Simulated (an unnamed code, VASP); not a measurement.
BeGeSb2 in VASP and in the unnamed code

POSCAR

```
BeGeSb2
1.0
    4.1745184527      0.0000000000      0.0000000000
    0.0000000000      4.1745184527      0.0000000000
    0.0000000000      0.0000000000      5.8346868276
Be Sb Ge
1 2 1
Direct
    0.0000000000      0.0000000000      0.0000000000
    0.0000000000      0.5000000000      0.2194401828
    0.5000000000      0.0000000000      0.7805598172
    0.5000000000      0.5000000000      0.5000000000
```

The input INCAR.step1:

```
SYSTEM = BeGeSb2
ALGO = Normal ; EDIFF = 1E-4
ENCUT = 520 ; GGA = PE
ISMEAR = 1 ; LASPH = .True.
LCHARG = .False. ; LREAL = .False.
LWAVE = .True. ; NBANDS = 21
NELM = 60 ; PREC = Accurate
SIGMA = 0.001
```

Contents of INCAR.step2:

```
SYSTEM = BeGeSb2
ALGO = Normal ; EDIFF = 1E-6
ENCUT = 520 ; ISIF = 2
ISMEAR = 1 ; ISTART = 1
LASPH = .True. ; LCHARG = .False.
LMIXTAU = .True. ; LREAL = .False.
LWAVE = .False. ; METAGGA = R2SCAN
NBANDS = 21 ; NELM = 60
PREC = Accurate ; SIGMA = 0.001
```

File KPOINTS:

```
k-points
0
Gamma
  4 4 4
  0 0 0
```

Input for the unnamed code:

```yaml
crystal:
  lattice:
    - [4.1745184527, 0.0, 0.0]
    - [0.0, 4.1745184527, 0.0]
    - [0.0, 0.0, 5.8346868276]
  atoms:
    - { symbol: Be, position: [0.0, 0.0, 0.0] }
    - { symbol: Sb, position: [0.0, 0.5, 0.2194401828] }
    - { symbol: Ge, position: [0.5, 0.5, 0.5] }
    - { symbol: Sb, position: [0.5, 0.0, 0.7805598172] }
kpoints:
  mp_grid: { grid: [4, 4, 4] }
hamiltonian:
  xc: r2scan
scf:
  occupations: { method: methfessel_paxton, width: 0.001 }
  n_extra_bands: 5
output:
  forces: true
  stress: true
  eigenvalues: true
```

Alike in both runs: task single point; functional r2SCAN; k mesh 4 × 4 × 4; occupations methfessel-paxton of order 1, width 0.001 eV; no spin polarisation.

```csv
,VASP,unnamed code
version,VASP 6.6.1,unnamed code
potentials or method,"VASP PAW PBE potentials, release 64 (Be, Sb, Ge_d)",plane waves
plane-wave cutoff (eV),520,500
valence electrons in the cell,26,46
```

```csv
,VASP,unnamed code,unnamed code less VASP
pressure (GPa),0.3,0.0,-0.22
rms of the force components (eV/Å),0.021,0.017,-0.0037
```

VASP's potentials were made for PBE, not for r2SCAN. VASP's potentials hold 26 valence electrons a cell and the unnamed code's 46, so a difference there can come from the potentials and not from the codes.

The k mesh is coarse, so the values compare programs but aren't converged. Neither program's run includes spin-orbit coupling.

How long it took:

- unnamed code: 5.6 s of wall time on 4 threads of an Arm Neoverse V1, started by `dft run input.yaml --threads 4 --pin off --max-ram 3686MiB --backend cpu --events-out ev --progress --plain --runs-dir out`.

Each time is that of a single run on a shared host, so it is rough. A time includes anything else that the run computed. The unnamed code was a development build.
